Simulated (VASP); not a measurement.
A run of VASP 6.6.1 is set up as follows.

File INCAR:

```
SYSTEM = AlN
ALGO = Normal
EDIFF = 1E-6
ENCUT = 600
GGA = CA
GGA_COMPAT = .FALSE.
ISIF = 2
ISMEAR = -1
LASPH = .TRUE.
LCHARG = .FALSE.
LREAL = .FALSE.
LWAVE = .FALSE.
NBANDS = 11
NELM = 120
PREC = Accurate
SIGMA = 0.1
```

The input KPOINTS:

```
k-points
0
G
  17 17 17
  0 0 0
```

The input POSCAR:

```
AlN
1.0
    0.0000000000      2.1711263820      2.1711263820
    2.1711263820      0.0000000000      2.1711263820
    2.1711263820      2.1711263820      0.0000000000
Al N
1 1
Direct
    0.0000000000      0.0000000000      0.0000000000
    0.2500000000      0.2500000000      0.2500000000
```

Potentials or basis: VASP PAW LDA potentials, release 64 (Al, N).

Run with:

```bash
$ cat potpaw_LDA.64/Al/POTCAR potpaw_LDA.64/N/POTCAR > POTCAR
$ mpirun -np 1 vasp_std > vasp.out
```

Predict the pressure.

0.5 GPa.

Estimate the band gap on the k mesh.

3.28 eV (least direct gap 4.39 eV).

Caveat: an odd mesh through Γ misses points on the zone boundary, where band edges can lie.

Cost: the LDA single point behind this (2 atoms in its input) took 35 s on one MPI rank of Intel Xeon 8481C. The host was shared with other jobs.
